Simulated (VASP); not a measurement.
# B32P32H (a cell with a defect) in VASP: further runs

B32P32H (a cell with a defect) is run at these levels: PBEsol; tasks: single point.

Program: VASP 6.6.1. These are calculated values, not measurements. Logs are shortened: lines on timing, memory, paths and dates and some standing lists are left out, and cuts for length are marked.

### 1 The cell of the first run

The cell holds a defect, 65 atoms: a = 9.040 Å, b = 9.040 Å, c = 9.040 Å, α = 90.00°, β = 90.00°, γ = 90.00°.

### 2 Single point, PBEsol

File INCAR:

```
SYSTEM = B32P32H
PREC = Accurate
ENCUT = 420
EDIFF = 1E-6
ISMEAR = -1
SIGMA = 0.05
LREAL = Auto
LASPH = .True.
NELM = 120
ALGO = Normal
ISIF = 2
LWAVE = .False.
LCHARG = .False.
GGA = PS
NELECT = 258.0
NBANDS = 166
GGA_COMPAT = .False.
```

File KPOINTS:

```
regular mesh
0
Gamma
  1 1 1
  0 0 0
```

File POSCAR:

```
B32P32H
1.0
    9.0403780000      0.0000000000      0.0000000000
    0.0000000000      9.0403780000      0.0000000000
    0.0000000000      0.0000000000      9.0403780000
B P H
32 32 1
Direct
    0.0009020000      0.0008890000      0.0004040000
    0.0009920000      0.0009850000      0.5003930000
    0.0009730000      0.5009380000      0.0004420000
    0.9978510000      0.5005350000      0.5000470000
    0.5008920000      0.0010070000      0.0004420000
    0.5005240000      0.9978580000      0.5000090000
    0.5005170000      0.5005700000      0.9973570000
    0.4999480000      0.4999500000      0.4994000000
    0.2509500000      0.2509730000      0.9995510000
    0.2530470000      0.2531170000      0.4968770000
    0.2502920000      0.7510430000      0.9997050000
    0.2500690000      0.7507360000      0.4993810000
    0.7510330000      0.2503130000      0.9997130000
    0.7507520000      0.2500840000      0.4993470000
    0.7505140000      0.7505210000      0.9998050000
    0.7505730000      0.7505520000      0.4994680000
    0.2509900000      0.0000530000      0.2504830000
    0.2501980000      0.0002330000      0.7504750000
    0.2530000000      0.4974040000      0.2525130000
    0.2500420000      0.4999050000      0.7502430000
    0.7509660000      0.0001910000      0.2497350000
    0.7505230000      0.0003180000      0.7500020000
    0.7507410000      0.4998960000      0.2495510000
    0.7505040000      0.4999600000      0.7500120000
    0.0000520000      0.2509300000      0.2504630000
    0.0001630000      0.2502780000      0.7504770000
    0.0002270000      0.7510070000      0.2497640000
    0.0002530000      0.7505380000      0.7500330000
    0.4974730000      0.2529450000      0.2524510000
    0.4998720000      0.2500460000      0.7501850000
    0.4998830000      0.7507090000      0.2495380000
    0.4999430000      0.7505750000      0.7500430000
    0.1266350000      0.1266450000      0.1261290000
    0.1264090000      0.1264590000      0.6271280000
    0.1264030000      0.6276720000      0.1258700000
    0.1251570000      0.6255480000      0.6249960000
    0.6276740000      0.1264430000      0.1258710000
    0.6255370000      0.1251690000      0.6250010000
    0.6255290000      0.6255460000      0.1246490000
    0.6256390000      0.6256720000      0.6251300000
    0.3770110000      0.3769980000      0.1236600000
    0.3754680000      0.3755160000      0.6260870000
    0.3759630000      0.8760940000      0.1251460000
    0.3754660000      0.8752050000      0.6255220000
    0.8761150000      0.3759660000      0.1251400000
    0.8751440000      0.3754900000      0.6255400000
    0.8758500000      0.8758660000      0.1254740000
    0.8760050000      0.8759890000      0.6247690000
    0.3770130000      0.1241640000      0.3765220000
    0.3759350000      0.1256650000      0.8755440000
    0.3754670000      0.6265710000      0.3749540000
    0.3754690000      0.6260510000      0.8746610000
    0.8760740000      0.1256580000      0.3754460000
    0.8758770000      0.1259970000      0.8753640000
    0.8751740000      0.6260470000      0.3749920000
    0.8759230000      0.6253030000      0.8754500000
    0.1240780000      0.3770320000      0.3765130000
    0.1256610000      0.3759750000      0.8756000000
    0.1256600000      0.8760930000      0.3754570000
    0.1259740000      0.8758530000      0.8753490000
    0.6265770000      0.3754720000      0.3749410000
    0.6259920000      0.3754940000      0.8746750000
    0.6260350000      0.8751430000      0.3749820000
    0.6252790000      0.8759880000      0.8754450000
    0.3586520000      0.3590650000      0.3584890000
```

Potentials or basis: VASP PAW PBE potentials, release 64 (B, P, H).

On the command line:

```sh
$ cat potpaw_PBE.64/B/POTCAR potpaw_PBE.64/P/POTCAR potpaw_PBE.64/H/POTCAR > POTCAR
$ mpirun -np 1 vasp_gam > vasp.out
```

OUTCAR:

```text
SYSTEM = B32P32H
   PREC = Accurate
   ENCUT = 420
   EDIFF = 1E-6
   ISMEAR = -1
   LREAL = Auto
   LASPH = .True.
   NELM = 120
   ISIF = 2
   GGA = PS
   NELECT = 258.0

 ion  position               nearest neighbor table
   1  0.001  0.001  0.000-  47 1.96  60 1.96  54 1.96  33 1.97
   2  0.001  0.001  0.500-  48 1.95  59 1.95  53 1.95  34 1.97
   3  0.001  0.501  0.000-  56 1.95  58 1.95  45 1.95  35 1.97
   4  0.998  0.501  0.500-  55 1.95  46 1.95  57 1.95  36 1.97
   5  0.501  0.001  0.000-  64 1.95  50 1.95  43 1.95  37 1.97
   6  0.501  0.998  0.500-  44 1.95  63 1.95  49 1.95  38 1.97
[... 56 lines left out ...]
  63  0.626  0.875  0.375-   6 1.95  16 1.95  21 1.96  31 1.96
  64  0.625  0.876  0.875-   5 1.95  22 1.96  15 1.96  32 1.96
  65  0.359  0.359  0.358-

  LATTYP: Found a simple cubic cell.
 ALAT       =     9.0403780000

  Lattice vectors:

 A1 = (   9.0403780000,   0.0000000000,   0.0000000000)
 A2 = (   0.0000000000,   9.0403780000,   0.0000000000)
 A3 = (   0.0000000000,   0.0000000000,   9.0403780000)

Analysis of symmetry for initial positions (statically):
=====================================================================
 Subroutine PRICEL returns:
 Original cell was already a primitive cell.

 Routine SETGRP: Setting up the symmetry group for a
 simple cubic supercell.

 Subroutine GETGRP returns: Found  1 space group operations
 (whereof  1 operations were pure point group operations)
 out of a pool of 48 trial point group operations.

The static configuration has the point symmetry C_1 .

Analysis of symmetry for dynamics (positions and initial velocities):
=====================================================================
 Subroutine PRICEL returns:
 Original cell was already a primitive cell.

 Routine SETGRP: Setting up the symmetry group for a
 simple cubic supercell.

 Subroutine GETGRP returns: Found  1 space group operations
 (whereof  1 operations were pure point group operations)
 out of a pool of 48 trial point group operations.

The dynamic configuration has the point symmetry C_1 .

 Subroutine INISYM returns: Found  1 space group operations
 (whereof  1 operations are pure point group operations),
 and found     1 'primitive' translations

----------------------------------------------------------------------------------------

                                     Primitive cell

  volume of cell :     738.8559

  direct lattice vectors                    reciprocal lattice vectors
     9.040378000  0.000000000  0.000000000     0.110614844  0.000000000  0.000000000
     0.000000000  9.040378000  0.000000000     0.000000000  0.110614844  0.000000000
     0.000000000  0.000000000  9.040378000     0.000000000  0.000000000  0.110614844

  length of vectors
     9.040378000  9.040378000  9.040378000     0.110614844  0.110614844  0.110614844

  position of ions in fractional coordinates (direct lattice)
     0.000902000  0.000889000  0.000404000
     0.000992000  0.000985000  0.500393000
     0.000973000  0.500938000  0.000442000
     0.997851000  0.500535000  0.500047000
     0.500892000  0.001007000  0.000442000
     0.500524000  0.997858000  0.500009000
[... 57 lines left out ...]
     0.625279000  0.875988000  0.875445000
     0.358652000  0.359065000  0.358489000

  ion indices of the primitive-cell ions
   primitive index   ion index
                 1           1
                 2           2
                 3           3
                 4           4
                 5           5
                 6           6
[... 57 lines left out ...]
                64          64
                65          65

----------------------------------------------------------------------------------------

 KPOINTS: regular mesh

Automatic generation of k-mesh.
 Grid dimensions read from file:
 generate k-points for:    1    1    1

 Generating k-lattice:

  Cartesian coordinates                     Fractional coordinates (reciprocal lattice)
     0.110614844  0.000000000  0.000000000     1.000000000  0.000000000  0.000000000
     0.000000000  0.110614844  0.000000000     0.000000000  1.000000000  0.000000000
     0.000000000  0.000000000  0.110614844     0.000000000  0.000000000  1.000000000

  Length of vectors
     0.110614844  0.110614844  0.110614844

  Shift w.r.t. Gamma in fractional coordinates (k-lattice)
     0.000000000  0.000000000  0.000000000

 Subroutine IBZKPT returns following result:
 ===========================================

 Found      1 irreducible k-points:

 Following reciprocal coordinates:
            Coordinates               Weight
  0.000000  0.000000  0.000000      1.000000
   k-points           NKPTS =      1   k-points in BZ     NKDIM =      1   number of bands    NBANDS=    166
   number of dos      NEDOS =    301   number of ions     NIONS =     65
   total plane-waves  NPLWV = 216000
   dimension x,y,z NGX =    60 NGY =   60 NGZ =   60
   dimension x,y,z NGXF=   120 NGYF=  120 NGZF=  120
   ions per type =              32  32   1
   NGX,Y,Z   is equivalent  to a cutoff of  11.03, 11.03, 11.03 a.u.
   NGXF,Y,Z  is equivalent  to a cutoff of  22.07, 22.07, 22.07 a.u.
 SYSTEM =  B32P32H
   PREC   = accura    normal or accurate (medium, high low for compatibility)
   ISTART =      0    job   : 0-new  1-cont  2-samecut
   ICHARG =      2    charge: 1-file 2-atom 10-const
   ISPIN  =      1    spin polarized calculation?
   LNONCOLLINEAR =      F non collinear calculations
   LSORBIT =      F    spin-orbit coupling
   LASPH  =      T    aspherical Exc in radial PAW
   ENCUT  =  420.0 eV  30.87 Ry    5.56 a.u.  15.11 15.11 15.11*2*pi/ulx,y,z
   NELM   =    120;   NELMIN=  2; NELMDL= -5     # of ELM steps
   EDIFF  = 0.1E-05   stopping-criterion for ELM
   LREAL  =      T    real-space projection
   EDIFFG = 0.1E-04   stopping-criterion for IOM
   NSW    =      0    number of steps for IOM
[... 5 lines left out ...]
   TEBEG  =    0.0;   TEEND  =   0.0 temperature during run
   PSTRESS=    0.0 pullay stress
   NELECT =     258.0000    total number of electrons
   NUPDOWN=      -1.0000    fix difference up-down
   EMIN   =  10.00;   EMAX   =-10.00  energy-range for DOS
   EFERMI =   0.00;   METHOD = LEGACY
   ISMEAR =    -1;   SIGMA  =   0.05  broadening in eV -4-tet -1-fermi 0-gaus
   EFERMI_NEDOS =   21; number of points for ismear=-14 and -15
   IALGO  =     38    algorithm
   IMIX   =      4    mixing-type and parameters
     AMIX     =   0.40;   BMIX     =  1.00
     AMIX_MAG =   1.60;   BMIX_MAG =  1.00
  volume/ion in A,a.u.               =      11.37        76.71
  Fermi-wavevector in a.u.,A,eV,Ry     =   1.152820  2.178514 18.082058  1.328994
  Thomas-Fermi vector in A             =   2.289468
   LORBIT       =      0    0 simple, 1 ext, 2 COOP (PROOUT), +10 PAW based schemes
   GGA     = PS    functional components
   LHFCALC =     F    Hartree Fock is set to
   AEXX    =    0.0000 exact exchange contribution
   IVDW    =     0    specifies the selected vdW correction
   LEPSILON=     F    determine dielectric tensor
   LRPA    =     F    only Hartree local field effects (RPA)
 non-spin polarized calculation
  energy-cutoff  :      420.00
  volume of cell :      738.86
 maximum number of plane-waves:      7206
   NGX = 31   NGY = 31   NGZ = 31

 number of electron     258.0000078 magnetization

 Free energy of the ion-electron system (eV)
  ---------------------------------------------------
  ext. energy  EPLUGINS =         0.00000000
  ---------------------------------------------------
  free energy    TOTEN  =      -423.36323167 eV

  energy without entropy =     -423.36303390  energy(sigma->0) =     -423.36313279

 E-fermi :   8.2345     XC(G=0): -11.1171

 val. band max:        7.7598833182   @ k =   0.0000   0.0000   0.0000
 cond. band min:       8.7505179389   @ k =   0.0000   0.0000   0.0000
 fundamental gap:      0.9906346206
 Fermi energy:         8.2345006816

 k-point     1 :       0.0000    0.0000    0.0000
  band No.  band energies     occupation
      1      -8.0558      2.00000
      2      -6.6753      2.00000
      3      -6.5429      2.00000
      4      -6.5427      2.00000
      5      -6.5142      2.00000
      6      -6.5120      2.00000
[... 133 lines left out ...]
    140       9.3102      0.00000
    141      10.5644      0.00000
 [bands above 141 left out]

------------------------ aborting loop because EDIFF is reached ----------------------------------------

  FORCE on cell =-STRESS in cart. coord.  units (eV):
  Direction    XX          YY          ZZ          XY          YZ          ZX
  --------------------------------------------------------------------------------------
  -------------------------------------------------------------------------------------
  Total       22.1987089     22.1932539     22.2017431     -2.0230716     -1.9986041     -2.0151734
  in kB       48.1369456     48.1251167     48.1435250     -4.3869437     -4.3338871     -4.3698169
  external PRESSURE =      48.1351958 kB  Pullay stress =       0.0000000 kB

 VOLUME and BASIS-vectors are now :
 -----------------------------------------------------------------------------
  energy-cutoff  :      420.00
  volume of cell :      738.86
      direct lattice vectors                 reciprocal lattice vectors
     9.040378000  0.000000000  0.000000000     0.110614844  0.000000000  0.000000000
     0.000000000  9.040378000  0.000000000     0.000000000  0.110614844  0.000000000
     0.000000000  0.000000000  9.040378000     0.000000000  0.000000000  0.110614844

 POSITION                                       TOTAL-FORCE (eV/Angst)
 -----------------------------------------------------------------------------------
      0.00815      0.00804      0.00365         0.039633      0.041825      0.038811
      0.00897      0.00890      4.52374         0.035112      0.038389      0.157256
      0.00880      4.52867      0.00400         0.034490      0.156787      0.037677
      9.02095      4.52503      4.52061         0.042631      0.095186      0.092781
      4.52825      0.00910      0.00400         0.159297      0.034975      0.037187
      4.52493      9.02101      4.52027         0.095649      0.047894      0.095984
[... 57 lines left out ...]
      5.65276      7.91926      7.91435        -0.087459     -0.064639     -0.061653
      3.24235      3.24608      3.24088         0.304381      0.299523      0.302611
 -----------------------------------------------------------------------------------
    total drift:                                0.019733      0.018962      0.003355

  FREE ENERGIE OF THE ION-ELECTRON SYSTEM (eV)
  ---------------------------------------------------
  free  energy   TOTEN  =      -423.3632316728 eV

  energy  without entropy=     -423.3630339006  energy(sigma->0) =     -423.36313279
```

It took 2.1 min on 1 thread of Intel Xeon (Emerald Rapids), shared host; peak memory 0.47 GiB.

What came out:

| Quantity | Value |
| --- | --- |
| Free energy | -423.3632 eV |
| Largest force | 0.523 eV/Å |

Forces in eV/Å, atoms in the order of the input:
```
B    0.040  0.042  0.039
B    0.035  0.038  0.157
B    0.034  0.157  0.038
B    0.043  0.095  0.093
B    0.159  0.035  0.037
B    0.096  0.048  0.096
B    0.093  0.089  0.048
B   -0.126 -0.124 -0.120
B    0.100  0.096 -0.102
B    0.118  0.115  0.043
B    0.090  0.108  0.000
B    0.074  0.170  0.083
B    0.108  0.092 -0.002
B    0.165  0.073  0.088
B    0.077  0.083  0.030
B    0.082  0.085  0.146
B    0.093 -0.099  0.094
B    0.100  0.000  0.113
B    0.119  0.041  0.122
B    0.075  0.085  0.168
B    0.114  0.005  0.098
B    0.081  0.033  0.080
B    0.169  0.084  0.073
B    0.084  0.148  0.088
B   -0.103  0.102  0.095
B    0.009  0.096  0.117
B   -0.002  0.112  0.094
B    0.040  0.076  0.075
B    0.042  0.124  0.122
B    0.084  0.077  0.174
B    0.084  0.172  0.077
B    0.146  0.082  0.081
P   -0.082 -0.091 -0.083
P   -0.147 -0.145 -0.248
P   -0.141 -0.246 -0.143
P   -0.065 -0.059 -0.049
P   -0.250 -0.149 -0.144
P   -0.058 -0.062 -0.060
P   -0.057 -0.061 -0.062
P   -0.005 -0.005 -0.006
P   -0.201 -0.201 -0.180
P    0.060  0.058 -0.221
P   -0.087 -0.012 -0.011
P   -0.116 -0.037 -0.134
P   -0.016 -0.087 -0.009
P   -0.033 -0.113 -0.138
P   -0.041 -0.045 -0.029
P   -0.069 -0.061 -0.088
P   -0.200 -0.176 -0.208
P   -0.094 -0.012 -0.014
P    0.056 -0.218  0.057
P   -0.114 -0.133 -0.034
P   -0.016 -0.016 -0.094
P   -0.046 -0.031 -0.045
P   -0.033 -0.137 -0.116
P   -0.062 -0.093 -0.065
P   -0.175 -0.203 -0.205
P   -0.016 -0.092 -0.022
P   -0.009 -0.017 -0.092
P   -0.031 -0.040 -0.042
P   -0.221  0.057  0.055
P   -0.131 -0.115 -0.038
P   -0.137 -0.032 -0.117
P   -0.087 -0.065 -0.062
H    0.304  0.300  0.303
```

Caveat: the k points lie up to 0.70 Å⁻¹ apart; the cell carries a net charge on a neutralising background, which shifts energy and pressure; the cell is charged against a uniform background, so pressure and absolute levels hang on convention; the PAW data sets were made with another functional, which shifts forces and pressure a little.

[end of part 1 of 2]
